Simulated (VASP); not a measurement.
# YbTi3 (P4/mmm) in VASP: notebook

YbTi3 is run at these levels: PBE; tasks: single point.

Program: VASP 6.6.1. These are calculated values, not measurements. Logs are shortened: lines on timing, memory, paths and dates and some standing lists are left out, and cuts for length are marked.

## (1) The cell of the first run

The structure is tetragonal, space group P4/mmm (No. 123). Conventional cell: a = 4.752 Å, b = 4.752 Å, c = 3.159 Å, α = 90.00°, β = 90.00°, γ = 90.00°. Within 3.2 Å of Yb (site symmetry 4/mmm) lie 4 Ti at 2.38 Å and 2 Yb at 3.16 Å. Ti (site symmetry mmm) has 2 Yb at 2.38 Å and 4 Ti at 2.38 to 3.16 Å within 3.2 Å. Within 3.2 Å of Ti (site symmetry 4/mmm) lie 6 Ti at 2.38 to 3.16 Å.

The cell was generated, and may not be a known phase.

## (2) Single point, PBE

INCAR reads:

```
PREC = Accurate ; ENCUT = 520
EDIFF = 1E-7 ; ISMEAR = 0
SIGMA = 0.1 ; LREAL = F
LASPH = T ; NELM = 60
ALGO = Normal ; ISIF = 2
LWAVE = F ; LCHARG = T
GGA = PE ; LELF = T
LVHAR = T ; NBANDS = 38
```

KPOINTS reads:

```
regular mesh
0
Gamma
  4 4 6
```

POSCAR reads:

```
YbTi3
1.0
    4.7519593800      0.0000000000      0.0000000000
    0.0000000000      4.7519593800      0.0000000000
    0.0000000000      0.0000000000      3.1585935500
Yb Ti
1 3
Direct
    0.0000000000      0.0000000000      0.5000000000
    0.5000000000      0.0000000000      0.5000000000
    0.0000000000      0.5000000000      0.5000000000
    0.5000000000      0.5000000000      0.5000000000
```

Potentials or basis: VASP PAW PBE potentials, release 64 (Yb, Ti_sv).

On the command line:

```sh
cat potpaw_PBE.64/Yb/POTCAR potpaw_PBE.64/Ti_sv/POTCAR > POTCAR
mpirun -np 1 vasp_std > vasp.out
```

OUTCAR:

```text
PREC = Accurate
   ENCUT = 520
   EDIFF = 1E-7
   ISMEAR = 0
   LREAL = F
   LASPH = T
   NELM = 60
   ISIF = 2
   GGA = PE

 ion  position               nearest neighbor table
   1  0.000  0.000  0.500-   2 2.38   3 2.38   3 2.38   2 2.38   4 3.36   4 3.36   4 3.36   4 3.36

   2  0.500  0.000  0.500-   1 2.38   4 2.38   4 2.38   1 2.38
   3  0.000  0.500  0.500-   1 2.38   4 2.38   1 2.38   4 2.38
   4  0.500  0.500  0.500-   2 2.38   3 2.38   2 2.38   3 2.38   1 3.36   1 3.36   1 3.36   1 3.36

  LATTYP: Found a simple tetragonal cell.
 ALAT       =     4.7519593800
 C/A-ratio  =     0.6646928766

  Lattice vectors:

 A1 = (   4.7519593800,   0.0000000000,   0.0000000000)
 A2 = (   0.0000000000,   4.7519593800,   0.0000000000)
 A3 = (   0.0000000000,   0.0000000000,   3.1585935500)

Analysis of symmetry for initial positions (statically):
=====================================================================
 Subroutine PRICEL returns:
 Original cell was already a primitive cell.

 Routine SETGRP: Setting up the symmetry group for a
 simple tetragonal supercell.

 Subroutine GETGRP returns: Found 16 space group operations
 (whereof 16 operations were pure point group operations)
 out of a pool of 16 trial point group operations.

The static configuration has the point symmetry D_4h.

Analysis of symmetry for dynamics (positions and initial velocities):
=====================================================================
 Subroutine PRICEL returns:
 Original cell was already a primitive cell.

 Routine SETGRP: Setting up the symmetry group for a
 simple tetragonal supercell.

 Subroutine GETGRP returns: Found 16 space group operations
 (whereof 16 operations were pure point group operations)
 out of a pool of 16 trial point group operations.

The dynamic configuration has the point symmetry D_4h.

 Subroutine INISYM returns: Found 16 space group operations
 (whereof 16 operations are pure point group operations),
 and found     1 'primitive' translations

----------------------------------------------------------------------------------------

                                     Primitive cell

  volume of cell :      71.3246

  direct lattice vectors                    reciprocal lattice vectors
     4.751959380  0.000000000  0.000000000     0.210439509  0.000000000  0.000000000
     0.000000000  4.751959380  0.000000000     0.000000000  0.210439509  0.000000000
     0.000000000  0.000000000  3.158593550     0.000000000  0.000000000  0.316596607

  length of vectors
     4.751959380  4.751959380  3.158593550     0.210439509  0.210439509  0.316596607

  position of ions in fractional coordinates (direct lattice)
     0.000000000  0.000000000  0.500000000
     0.500000000  0.000000000  0.500000000
     0.000000000  0.500000000  0.500000000
     0.500000000  0.500000000  0.500000000

  ion indices of the primitive-cell ions
   primitive index   ion index
                 1           1
                 2           2
                 3           3
                 4           4

----------------------------------------------------------------------------------------

 KPOINTS: regular mesh

Automatic generation of k-mesh.
 Grid dimensions read from file:
 generate k-points for:    4    4    6

 Generating k-lattice:

  Cartesian coordinates                     Fractional coordinates (reciprocal lattice)
     0.052609877  0.000000000  0.000000000     0.250000000  0.000000000  0.000000000
     0.000000000  0.052609877  0.000000000     0.000000000  0.250000000  0.000000000
     0.000000000  0.000000000  0.052766101     0.000000000  0.000000000  0.166666667

  Length of vectors
     0.052609877  0.052609877  0.052766101

  Shift w.r.t. Gamma in fractional coordinates (k-lattice)
     0.000000000  0.000000000  0.000000000

 Subroutine IBZKPT returns following result:
 ===========================================

 Found     24 irreducible k-points:

 Following reciprocal coordinates:
            Coordinates               Weight
  0.000000  0.000000  0.000000      1.000000
  0.250000  0.000000  0.000000      4.000000
  0.500000  0.000000  0.000000      2.000000
  0.250000  0.250000  0.000000      4.000000
  0.500000  0.250000  0.000000      4.000000
  0.500000  0.500000  0.000000      1.000000
[... 16 lines left out ...]
  0.500000  0.250000  0.500000      4.000000
  0.500000  0.500000  0.500000      1.000000
   k-points           NKPTS =     24   k-points in BZ     NKDIM =     24   number of bands    NBANDS=     38
   number of dos      NEDOS =    301   number of ions     NIONS =      4
   total plane-waves  NPLWV =  31104
   dimension x,y,z NGX =    36 NGY =   36 NGZ =   24
   dimension x,y,z NGXF=    72 NGYF=   72 NGZF=   48
   ions per type =               1   3
   NGX,Y,Z   is equivalent  to a cutoff of  12.59, 12.59, 12.63 a.u.
   NGXF,Y,Z  is equivalent  to a cutoff of  25.19, 25.19, 25.26 a.u.
 SYSTEM =  unknown system
   PREC   = accura    normal or accurate (medium, high low for compatibility)
   ISTART =      0    job   : 0-new  1-cont  2-samecut
   ICHARG =      2    charge: 1-file 2-atom 10-const
   ISPIN  =      1    spin polarized calculation?
   LNONCOLLINEAR =      F non collinear calculations
   LSORBIT =      F    spin-orbit coupling
   LASPH  =      T    aspherical Exc in radial PAW
   ENCUT  =  520.0 eV  38.22 Ry    6.18 a.u.   8.84  8.84  5.87*2*pi/ulx,y,z
   NELM   =     60;   NELMIN=  2; NELMDL= -5     # of ELM steps
   EDIFF  = 0.1E-06   stopping-criterion for ELM
   LREAL  =      F    real-space projection
   EDIFFG = 0.1E-05   stopping-criterion for IOM
   NSW    =      0    number of steps for IOM
   IBRION =     -1    ionic relax: 0-MD 1-quasi-New 2-CG
   NFREE  =      0    steps in history (QN), initial steepest desc. (CG)
   ISIF   =      2    stress and relaxation
   ISYM   =      2    0-nonsym 1-usesym 2-fastsym
   POTIM  = 0.5000    time-step for ionic-motion
   TEBEG  =    0.0;   TEEND  =   0.0 temperature during run
   PSTRESS=    0.0 pullay stress
   NELECT =      60.0000    total number of electrons
   NUPDOWN=      -1.0000    fix difference up-down
   EMIN   =  10.00;   EMAX   =-10.00  energy-range for DOS
   EFERMI =   0.00;   METHOD = LEGACY
   ISMEAR =     0;   SIGMA  =   0.10  broadening in eV -4-tet -1-fermi 0-gaus
   EFERMI_NEDOS =   21; number of points for ismear=-14 and -15
   IALGO  =     38    algorithm
   IMIX   =      4    mixing-type and parameters
     AMIX     =   0.40;   BMIX     =  1.00
     AMIX_MAG =   1.60;   BMIX_MAG =  1.00
  volume/ion in A,a.u.               =      17.83       120.33
  Fermi-wavevector in a.u.,A,eV,Ry     =   1.545416  2.920414 32.494956  2.388312
  Thomas-Fermi vector in A             =   2.650798
   LORBIT       =      0    0 simple, 1 ext, 2 COOP (PROOUT), +10 PAW based schemes
   GGA     = PE    functional components
   LHFCALC =     F    Hartree Fock is set to
   AEXX    =    0.0000 exact exchange contribution
   IVDW    =     0    specifies the selected vdW correction
   LEPSILON=     F    determine dielectric tensor
   LRPA    =     F    only Hartree local field effects (RPA)
 non-spin polarized calculation
 Gauss-broadening in eV      SIGMA  =   0.10
  energy-cutoff  :      520.00
  volume of cell :       71.32
 maximum number of plane-waves:      1944
 NGX is ok and might be reduce to    36

 number of electron      59.9999992 magnetization

 Free energy of the ion-electron system (eV)
  ---------------------------------------------------
  ext. energy  EPLUGINS =         0.00000000
  ---------------------------------------------------
  free energy    TOTEN  =       -21.04285520 eV

  energy without entropy =      -21.01108203  energy(sigma->0) =      -21.02696861

 E-fermi :   7.0070     XC(G=0): -11.6083

 val. band max:        6.9976256046   @ k =   0.5000   0.2500   0.0000
 cond. band min:       7.0142049666   @ k =   0.5000   0.0000   0.1667
 fundamental gap:      0.0165793620
 Fermi energy:         7.0069759303

 k-point     1 :       0.0000    0.0000    0.0000
  band No.  band energies     occupation
      1     -49.6741      2.00000
      2     -49.4415      2.00000
      3     -49.1664      2.00000
      4     -44.8080      2.00000
      5     -26.7208      2.00000
      6     -26.7208      2.00000
[... 30 lines left out ...]
     37       8.6486      0.00000
     38       9.2936      0.00000

 k-point     2 :       0.2500    0.0000    0.0000
  band No.  band energies     occupation
      1     -49.6371      2.00000
      2     -49.4475      2.00000
      3     -49.1955      2.00000
      4     -44.8219      2.00000
      5     -26.7001      2.00000
      6     -26.4657      2.00000
[... 30 lines left out ...]
     37       8.7709      0.00000
     38       9.2615      0.00000

 k-point     3 :       0.5000    0.0000    0.0000
  band No.  band energies     occupation
      1     -49.5866      2.00000
      2     -49.4653      2.00000
      3     -49.2264      2.00000
      4     -44.8358      2.00000
      5     -26.6774      2.00000
      6     -26.2225      2.00000
[... 30 lines left out ...]
     37       8.6796      0.00000
     38       9.3740      0.00000

 k-point     4 :       0.2500    0.2500    0.0000
  band No.  band energies     occupation
      1     -49.5973      2.00000
      2     -49.4480      2.00000
      3     -49.2329      2.00000
      4     -44.8358      2.00000
      5     -26.4501      2.00000
      6     -26.4361      2.00000
[... 30 lines left out ...]
     37       8.5664      0.00000
     38       8.5980      0.00000
[... 703 lines left out ...]
      4     -44.7938      2.00000
      5     -26.4263      2.00000
      6     -26.4131      2.00000
[... 30 lines left out ...]
     37      10.3045      0.00000
     38      10.4497      0.00000

 k-point    23 :       0.5000    0.2500    0.5000
  band No.  band energies     occupation
      1     -49.5238      2.00000
      2     -49.4449      2.00000
      3     -49.2629      2.00000
      4     -44.8075      2.00000
      5     -26.3951      2.00000
      6     -26.0907      2.00000
[... 30 lines left out ...]
     37       9.8415      0.00000
     38       9.9038      0.00000

 k-point    24 :       0.5000    0.5000    0.5000
  band No.  band energies     occupation
      1     -49.4396      2.00000
      2     -49.4396      2.00000
      3     -49.3504      2.00000
      4     -44.8213      2.00000
      5     -25.9807      2.00000
      6     -25.9726      2.00000
[... 30 lines left out ...]
     37       9.0828      0.00000
     38       9.0828      0.00000

------------------------ aborting loop because EDIFF is reached ----------------------------------------

  FORCE on cell =-STRESS in cart. coord.  units (eV):
  Direction    XX          YY          ZZ          XY          YZ          ZX
  --------------------------------------------------------------------------------------
  -------------------------------------------------------------------------------------
  Total       14.9545124     14.9545124     -4.3694869      0.0000000     -0.0000000      0.0000000
  in kB      335.9260296    335.9260296    -98.1526084      0.0000000     -0.0000000      0.0000000
  external PRESSURE =     191.2331503 kB  Pullay stress =       0.0000000 kB

 VOLUME and BASIS-vectors are now :
 -----------------------------------------------------------------------------
  energy-cutoff  :      520.00
  volume of cell :       71.32
      direct lattice vectors                 reciprocal lattice vectors
     4.751959380  0.000000000  0.000000000     0.210439509  0.000000000  0.000000000
     0.000000000  4.751959380  0.000000000     0.000000000  0.210439509  0.000000000
     0.000000000  0.000000000  3.158593550     0.000000000  0.000000000  0.316596607

 POSITION                                       TOTAL-FORCE (eV/Angst)
 -----------------------------------------------------------------------------------
      0.00000      0.00000      1.57930         0.000000      0.000000      0.000000
      2.37598      0.00000      1.57930         0.000000      0.000000      0.000000
      0.00000      2.37598      1.57930         0.000000      0.000000      0.000000
      2.37598      2.37598      1.57930         0.000000      0.000000      0.000000
 -----------------------------------------------------------------------------------
    total drift:                                0.000000      0.000000      0.000000

  FREE ENERGIE OF THE ION-ELECTRON SYSTEM (eV)
  ---------------------------------------------------
  free  energy   TOTEN  =       -21.0428551961 eV

  energy  without entropy=      -21.0110820326  energy(sigma->0) =      -21.02696861
```

It took 3.4 min on 1 thread of Intel Xeon Platinum 8259CL at 2.50GHz (Skylake/Cascade Lake), shared host; peak memory 0.22 GiB.

What came out:

```
Free energy            : -21.0429 eV
Pressure               : 19.1 GPa
Band gap on the k mesh : zero (bands 30 and 31 overlap by 1.07 eV)
```

Caveat: the stress differs along the axes, from -10 to 34 GPa; spin-orbit coupling is left out, which moves the levels of the heavy elements. Spin polarisation is off, so any magnetic state and its effect on volume and gap are missing.

## (3) Single point, PBE

This run uses another cell than the first one, of 20.91 Å³/atom.

INCAR reads:

```
SYSTEM = YbTi3
PREC = Accurate ; ENCUT = 520
EDIFF = 1E-7 ; ISMEAR = 0
SIGMA = 0.1 ; LREAL = .FALSE.
LASPH = .TRUE. ; NELM = 100
ALGO = Normal ; ISIF = 2
LWAVE = .FALSE. ; LCHARG = .TRUE.
GGA = PE ; LELF = .TRUE.
LVHAR = .TRUE. ; NBANDS = 38
```

KPOINTS reads:

```
Automatic mesh
0
G
  4 4 6
  0 0 0
```

POSCAR reads:

```
YbTi3
1.0
    5.4204718647      0.0000000000      0.0000000000
    0.0000000000      5.4204718647      0.0000000000
    0.0000000000      0.0000000000      2.8469141432
Yb Ti
1 3
Direct
    0.0000000000      0.0000000000      0.5000000000
    0.5000000000      0.0000000000      0.5000000000
    0.0000000000      0.5000000000      0.5000000000
    0.5000000000      0.5000000000      0.5000000000
```

Potentials or basis: VASP PAW PBE potentials, release 64 (Yb, Ti_sv).

On the command line:

```sh
cat potpaw_PBE.64/Yb/POTCAR potpaw_PBE.64/Ti_sv/POTCAR > POTCAR
mpirun -np 1 vasp_std > vasp.out
```

It took 10 min on 1 thread of Intel Xeon Platinum 8259CL at 2.50GHz (Skylake/Cascade Lake), shared host; peak memory 0.24 GiB.

Results (log left out):

- Free energy: -23.0462 eV
- Pressure: 0.1 GPa
- Band gap on the k mesh: zero (bands 30 and 31 overlap by 1.24 eV)

Stress tensor (GPa, compression positive):
```
 0.29  0.00  0.00
 0.00  0.29  0.00
 0.00  0.00 -0.15
```

Levels at points of the mesh, in eV from the Fermi level:
| k point | band 26 | band 27 | band 28 | band 29 | band 30 | band 31 | band 32 | band 33 | band 34 | band 35 |
| --- | --- | --- | --- | --- | --- | --- | --- | --- | --- | --- |
| (0.00, 0.00, 0.00) | -0.99 | -0.86 | -0.81 | -0.76 | -0.33 | -0.22 | 0.18 | 0.18 | 0.78 | 1.56 |
| (0.50, 0.00, 0.00) | -0.80 | -0.77 | -0.75 | -0.69 | -0.56 | -0.16 | -0.05 | 0.07 | 1.22 | 1.66 |
| (0.50, 0.50, 0.00) | -0.81 | -0.78 | -0.31 | -0.25 | -0.25 | 0.47 | 0.52 | 0.81 | 0.81 | 1.83 |
| (0.00, 0.00, 0.50) | -0.82 | -0.82 | -0.78 | -0.78 | -0.60 | -0.29 | -0.23 | 0.01 | 1.97 | 2.17 |
| (0.50, 0.00, 0.50) | -0.85 | -0.83 | -0.81 | -0.73 | 0.07 | 0.14 | 0.36 | 0.67 | 0.85 | 0.85 |
| (0.50, 0.50, 0.50) | -0.76 | -0.64 | 0.32 | 0.36 | 0.36 | 0.38 | 0.45 | 0.45 | 1.06 | 1.06 |

Caveat: the k points lie up to 0.37 Å⁻¹ apart, too coarse for converged energies and pressures of a metal; spin-orbit coupling is left out, which moves the levels of the heavy elements. Spin polarisation is off, so any magnetic state and its effect on volume and gap are missing.

## (4) Single point, PBE, collinear spin, ferromagnetic start

This run uses another cell than the first one, of 20.91 Å³/atom.

INCAR reads:

```
PREC = Accurate
ENCUT = 520
EDIFF = 1E-6
ISMEAR = 0
SIGMA = 0.1
LREAL = F
LASPH = T
NELM = 150
ALGO = Normal
ISIF = 2
LWAVE = F
LCHARG = F
ISPIN = 2
MAGMOM = 1 1 1 1
LORBIT = 11
LMAXMIX = 6
GGA = PE
NBANDS = 42
```

KPOINTS reads:

```
Automatic mesh
0
Gamma
  4 4 6
```

POSCAR is that of step 3.

On the command line:

```sh
cat potpaw_PBE.64/Yb/POTCAR potpaw_PBE.64/Ti_sv/POTCAR > POTCAR
mpirun -np 1 vasp_std > vasp.out
```

Run time: 8.1 min. Hardware: 1 thread of Intel Xeon Platinum 8259CL at 2.50GHz (Skylake/Cascade Lake), shared host; peak memory 0.32 GiB.

Results (log left out):

- Free energy: -23.0601 eV
- Pressure: 6.5 GPa
- Net moment: 2.27 μB per cell
- Site moments: Yb +0.17; Ti +0.85, -0.08 (each value once) μB
- Valence electrons inside the program's atomic spheres: Yb 22.49; Ti 10.31, 10.25 (each value once)

Stress tensor (GPa, compression positive):
```
7.78 0.00 0.00
0.00 7.78 0.00
0.00 0.00 4.03
```

Levels at points of the mesh, in eV from the Fermi level:
Spin up:
```csv
k point,band 28,band 29,band 30,band 31,band 32,band 33,band 34,band 35
"(0.00, 0.00, 0.00)",-0.79,-0.74,-0.70,-0.24,0.10,0.10,0.66,1.44
"(0.50, 0.00, 0.00)",-0.75,-0.71,-0.64,-0.49,-0.10,-0.01,0.92,1.55
"(0.50, 0.50, 0.00)",-0.59,-0.59,-0.15,0.43,0.43,0.46,0.47,1.58
"(0.00, 0.00, 0.50)",-0.86,-0.72,-0.72,-0.60,-0.36,-0.35,1.76,2.08
"(0.50, 0.00, 0.50)",-0.75,-0.71,-0.03,0.00,0.26,0.51,0.53,0.68
"(0.50, 0.50, 0.50)",0.16,0.16,0.23,0.27,0.30,0.30,0.97,0.97
```
Spin down:
| k point | band 26 | band 27 | band 28 | band 29 | band 30 | band 31 | band 32 | band 33 |
| --- | --- | --- | --- | --- | --- | --- | --- | --- |
| (0.00, 0.00, 0.00) | -0.80 | -0.76 | -0.70 | -0.67 | 0.18 | 0.30 | 0.30 | 0.37 |
| (0.50, 0.00, 0.00) | -0.76 | -0.72 | -0.71 | -0.09 | 0.01 | 0.09 | 0.16 | 0.35 |
| (0.50, 0.50, 0.00) | -0.76 | -0.72 | -0.43 | 0.31 | 0.31 | 0.48 | 0.58 | 1.35 |
| (0.00, 0.00, 0.50) | -0.72 | -0.72 | -0.65 | -0.65 | -0.33 | -0.17 | 0.29 | 0.59 |
| (0.50, 0.00, 0.50) | -0.79 | -0.74 | -0.62 | -0.32 | 0.19 | 0.40 | 0.53 | 0.89 |
| (0.50, 0.50, 0.50) | -0.68 | -0.50 | 0.39 | 0.48 | 0.65 | 0.65 | 0.72 | 0.74 |

Caveat: the k points lie up to 0.37 Å⁻¹ apart; spin-orbit coupling is left out, which moves the levels of the heavy elements.

## (5) Summary

| spin | cell | gap on the mesh (eV) | pressure (GPa) |
| --- | --- | --- | --- |
| off | a = 4.752, b = 4.752, c = 3.159 Å, 4 atoms | none | 19.1 |
| off | a = 5.420, b = 5.420, c = 2.847 Å, 4 atoms | none | 0.1 |
| collinear, ferromagnetic start | a = 5.420, b = 5.420, c = 2.847 Å, 4 atoms | none | 6.5 |

Alike in all rows: task single point; level PBE; potentials or basis VASP PAW PBE potentials, release 64 (Yb, Ti_sv); k mesh 4 × 4 × 6; cutoff (eV) 520; smearing gaussian 0.1 eV.

Caveats: some runs use coarse meshes; spin-orbit coupling is left out, which moves the levels of the heavy elements; the stress differs along the axes, from -10 to 34 GPa (at least some runs).

Total energies depend on the potentials used, so only differences within one code and one set of settings carry meaning.

The gap in the log of VASP goes by the Fermi energy; the results here count the filled bands.